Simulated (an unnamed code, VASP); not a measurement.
**Two plane-wave programs on InP**

```
In P
1.0
     0.00000    2.93950    2.93950
     2.93950    0.00000    2.93950
     2.93950    2.93950    0.00000
In P
1 1
Cartesian
  0.0000 0.0000 0.0000
  4.4093 4.4093 4.4093
```

Alike in both runs: functional PBEsol; k mesh 10 × 10 × 10; occupations gaussian, width 0.02 eV; no spin polarisation.

The unnamed code relaxed the structure, and its values are those at the end. VASP's run is a single point on that final structure, the one shown.

|  | VASP | unnamed code |
| --- | --- | --- |
| version | VASP 6.6.1 | unnamed code |
| potentials or method | VASP PAW PBE potentials, release 64 (In_d, P) | scalar-relativistic, plane waves, PAW |
| plane-wave cutoff (eV) | 520 | 420 |
| valence electrons in the cell | 18 | 18 |

```tsv
	VASP	unnamed code	unnamed code less VASP
gap on the k mesh at the Fermi level (eV)	0.57	0.56	-0.001
least direct gap on the mesh (eV)	0.57	0.56	-0.001
pressure (GPa)	0.0	0.0	+0.03
```

VASP's potentials were made for PBE, not for PBEsol, and the unnamed code warns of the same on its side. The functional is the same, so the differences come from potentials, cutoffs and numerics.

Run times:

- unnamed code: 4.2 s of wall time on 4 threads of an Arm Neoverse V2, started by `dft run input.yaml --threads 4 --pin off --max-ram 10240MiB --backend cpu --events-out ev --progress --plain --runs-dir out`.

Each time is that of a single run on a host shared with other jobs, which can slow it. The unnamed code's time covers its whole relaxation, of 4 steps. The unnamed code was a development build.
